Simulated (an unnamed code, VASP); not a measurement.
One calculation of In, two programs

The input INCAR:

```
PREC     = Accurate       # precision mode
ENCUT    = 520            # plane-wave cutoff, eV
EDIFF    = 1E-7           # SCF threshold, eV
ISMEAR   = -1             # smearing method
SIGMA    = 0.1            # smearing width, eV
LREAL    = False          # projectors in reciprocal space
LASPH    = True           # aspherical terms in the spheres
NELM     = 100            # most SCF steps
ALGO     = Normal         # electronic algorithm
ISIF     = 2              # what is computed and relaxed
LWAVE    = False          # write WAVECAR
LCHARG   = False          # write CHGCAR
GGA      = CA             # functional
NBANDS   = 12             # bands
```

KPOINTS

```
regular mesh
0
Gamma
  12 12 15
```

POSCAR

```
In
1.0
   -1.6019898026      1.6281983263      2.4755659685
    1.6281983263     -1.6019898026      2.4755659685
    1.5260503434      1.5260503434     -2.4583443292
In
1
Direct
    0.0000000000      0.0000000000      0.0000000000
```

Input for the unnamed code:

```yaml
crystal:
  lattice:
    - [-1.6019898026, 1.6281983263, 2.4755659685]
    - [1.6281983263, -1.6019898026, 2.4755659685]
    - [1.5260503434, 1.5260503434, -2.4583443292]
  atoms:
    - { symbol: In, position: [0.0, 0.0, 0.0] }
hamiltonian:
  xc: lda
  pseudopotentials:
    kind: paw
    paw:
      In: "pseudopotentials/In.paw"
basis:
  ecutwfc: 420
  fft_grid_basis: typed
kpoints:
  mp_grid: { grid: [12, 12, 15], shift: [0, 0, 0] }
magnetization:
  spin_polarized: false
scf:
  occupations: { method: fermi_dirac, width: 0.1 }
  lower_state_search: "off"
output:
  stress: true
```

Alike in both runs: task single point; functional LDA; k mesh 12 × 12 × 15; occupations fermi-dirac, width 0.1 eV; no spin polarisation.

```csv
,VASP,unnamed code
version,VASP 6.6.1,unnamed code
potentials or method,"VASP PAW LDA potentials, release 64 (In_d), cutoff 520 eV","plane waves (420 eV) with PAW, scalar-relativistic"
valence electrons in the cell,13,13
```

```csv
,VASP,unnamed code,unnamed code less VASP
pressure (GPa),0.1,0.0,-0.03
"traceless stress, the component that is largest in VASP (GPa)",-0.29,-0.28,+0.009
```

LDA's correlation is that of Perdew and Zunger in VASP and of Perdew and Wang (1992) in the unnamed code.

Cost of the runs:

- unnamed code: 4.8 s of wall time on 2 threads of an Arm Neoverse V1, started by `dft run input.yaml --threads 2 --pin off --max-ram 5120MiB --backend cpu --events-out ev --progress --plain --runs-dir out`.

Each time is that of a single run on a host shared with other jobs, which can slow it. A time includes anything else that the run computed. The unnamed code was a development build.
